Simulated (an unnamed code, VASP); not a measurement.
# WS2 in VASP and in the unnamed code

```xyz
24
Lattice="3.1461 0.0000 0.0000 0.0000 12.6917 0.0000 0.0000 0.0000 24.0821" Properties=species:S:1:pos:R:3 pbc="T T T"
W     0.0000    9.5188    7.5000
W     1.5731    3.1729    8.4082
W     1.5731    9.5188   10.2246
W     0.0000    3.1729   11.1328
W     0.0000    9.5188   12.9493
W     1.5731    3.1729   13.8575
W     1.5731    9.5188   15.6739
W     0.0000    3.1729   16.5821
S     0.0000    4.7405    7.5000
S     0.0000    1.6054    7.5000
S     1.5731   11.0864    8.4082
S     1.5731    7.9512    8.4082
S     1.5731    4.7405   10.2246
S     1.5731    1.6054   10.2246
S     0.0000   11.0864   11.1328
S     0.0000    7.9512   11.1328
S     0.0000    4.7405   12.9493
S     0.0000    1.6054   12.9493
S     1.5731   11.0864   13.8575
S     1.5731    7.9512   13.8575
S     1.5731    4.7405   15.6739
S     1.5731    1.6054   15.6739
S     0.0000   11.0864   16.5821
S     0.0000    7.9512   16.5821
```

Alike in both runs: task single point; functional PBEsol; k mesh 8 × 2 × 1; occupations gaussian, width 0.05 eV; no spin polarisation.

|  | VASP | unnamed code |
| --- | --- | --- |
| version | VASP 6.6.1 | unnamed code |
| potentials or method | VASP PAW PBE potentials, release 64 (W_sv, S) | scalar-relativistic, plane waves, PAW |
| plane-wave cutoff (eV) | 520 | 700 |
| valence electrons in the cell | 208 | 208 |

```tsv
	VASP	unnamed code	unnamed code less VASP
gap on the k mesh at the Fermi level (eV)	none	none	-
rms of the force components (eV/Å)	0.452	0.456	+0.0045
```

VASP's potentials were made for PBE, not for PBEsol. A gap of «none» marks a metal or a gap that the smearing closes.

Spin-orbit coupling is off throughout.

Time and hardware:

- unnamed code: 84 s of wall time on 2 threads of an Intel Xeon 6975P-C (Granite Rapids), started by `dft run input.yaml --threads 2 --pin off --max-ram 5120MiB --backend cpu --events-out ev --progress --plain --runs-dir out`.

Each time is that of a single run on a shared host, so it is rough. A time includes anything else that the run computed. The unnamed code was a development build. These times show the scale of the cost.
